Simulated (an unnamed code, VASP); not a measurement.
# Sb in VASP and in the unnamed code

```xyz
6
Lattice="7.0468 0.0000 0.0000 -3.5234 6.1028 0.0000 0.0000 0.0000 22.8100" Properties=species:S:1:pos:R:3 pbc="T T T"
Sb    2.3490    4.0685   13.7797
Sb   -1.1436    6.0858   13.7781
Sb    5.9028    2.0471   13.7770
Sb    1.2032    2.0191   15.4375
Sb    4.7033    4.0655   15.4353
Sb    1.2017    6.1168   15.4394
```

Alike in both runs: task single point; functional PBE; dispersion D3(BJ); k mesh 6 × 6 × 1; occupations gaussian, width 0.04 eV; no spin polarisation.

```csv
,VASP,unnamed code
version,VASP 6.6.1,unnamed code
potentials or method,"VASP PAW PBE potentials, release 64 (Sb)","scalar-relativistic, plane waves, PAW"
plane-wave cutoff (eV),400,420
valence electrons in the cell,30,90
```

The unnamed code gave:

| Item | Value |
| --- | --- |
| gap on the k mesh at the Fermi level (eV) | 1.14 |
| least direct gap on the mesh (eV) | 1.28 |
| rms of the force components (eV/Å) | 0.052 |

What did VASP give for the same quantities?

gap on the k mesh at the Fermi level (eV): 1.15; least direct gap on the mesh (eV): 1.31; rms of the force components (eV/Å): 0.024.

Atom by atom the forces differ by 0.048 eV/Å (rms over components). VASP's potentials hold 30 valence electrons a cell and the unnamed code's 90, so a difference there can come from the potentials and not from the codes.

Neither program's run includes spin-orbit coupling.

Run times:

- unnamed code: 40 s of wall time on 2 threads of an AMD EPYC 7R13 (Zen 3), started by `dft run input.yaml --threads 2 --pin off --max-ram 22528MiB --backend cpu --events-out ev --progress --plain --runs-dir out`.

Each time is that of a single run on a host shared with other jobs, which can slow it. A time includes anything else that the run computed. The unnamed code was a development build. These times show the scale of the cost.
